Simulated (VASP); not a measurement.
**AlNi2: single point with r2SCAN**

Crystal: AlNi2.

```
CELL_PARAMETERS angstrom
3.88340 0.00360 0.04189
-1.93859 3.38846 -0.04717
0.05170 -0.03737 4.80056
ATOMIC_POSITIONS crystal
Al 0.29415 0.66329 0.20072
Al 0.64491 0.33812 0.79981
Ni 0.34460 0.66672 0.66133
Ni 0.68065 0.35083 0.31908
Ni 0.00364 0.01153 0.50678
Ni 0.98870 0.98625 0.01781
```

| Property | Result |
| --- | --- |
| Program | VASP 6.6.1 |
| Task | single point |
| Functional | r2SCAN |
| Potentials or basis | VASP PAW PBE potentials, release 64 (Al, Ni) |
| Cutoff | 520 eV |
| k mesh | 4 × 4 × 4 |
| Occupations | gaussian, width 0.1 eV |
| Spin | no spin polarisation |

- Pressure: 17.4 GPa
- Largest force: 2.658 eV/Å
- Band gap on the k mesh: zero (band 23 reaches 14.98 eV, above the bottom of band 24 at 10.46 eV)

Forces on the atoms (eV/Å):
```
Al   2.113  0.654 -1.474
Al   1.095 -0.415  0.911
Ni  -1.044  0.475  1.458
Ni  -1.600 -0.968 -0.278
Ni   0.094 -0.182  0.196
Ni  -0.658  0.436 -0.813
```

Stress tensor (GPa, compression positive):
```
17.71  2.49 -0.34
 2.49 16.86 -1.08
-0.34 -1.08 17.52
```

Levels at points of the mesh, in eV from the Fermi level:
```tsv
k point	band 20	band 21	band 22	band 23	band 24	band 25	band 26	band 27
(0.00, 0.00, 0.00)	-0.90	-0.78	-0.72	0.70	3.15	3.38	4.05	4.17
(0.50, 0.00, 0.00)	-0.98	-0.89	-0.80	-0.71	-0.42	1.07	1.85	3.75
(0.00, 0.50, 0.00)	-0.94	-0.89	-0.78	-0.70	-0.40	0.89	1.92	3.81
(0.50, 0.50, 0.00)	-1.01	-0.91	-0.90	-0.79	-0.43	1.33	2.11	3.53
(0.00, 0.00, 0.50)	-0.99	-0.89	-0.85	4.08	4.11	4.26	4.62	4.80
(0.50, 0.00, 0.50)	-1.18	-0.92	-0.86	-0.51	-0.35	1.46	1.97	3.70
(0.00, 0.50, 0.50)	-1.09	-0.93	-0.81	-0.47	-0.36	1.55	2.01	3.80
(0.50, 0.50, 0.50)	-1.23	-1.00	-0.93	-0.51	-0.22	1.45	1.94	3.70
```

It took 9.7 min on 1 thread of Intel(R) Xeon(R) Platinum 8259CL CPU @ 2.50GHz (Skylake/Cascade Lake) (shared host), peak memory 0.21 GiB.

Caveat: the k points lie up to 0.47 Å⁻¹ apart; the PAW data sets were made with another functional, which shifts forces and pressure a little. Spin polarisation is off, so any magnetic state and its effect on volume and gap are missing.
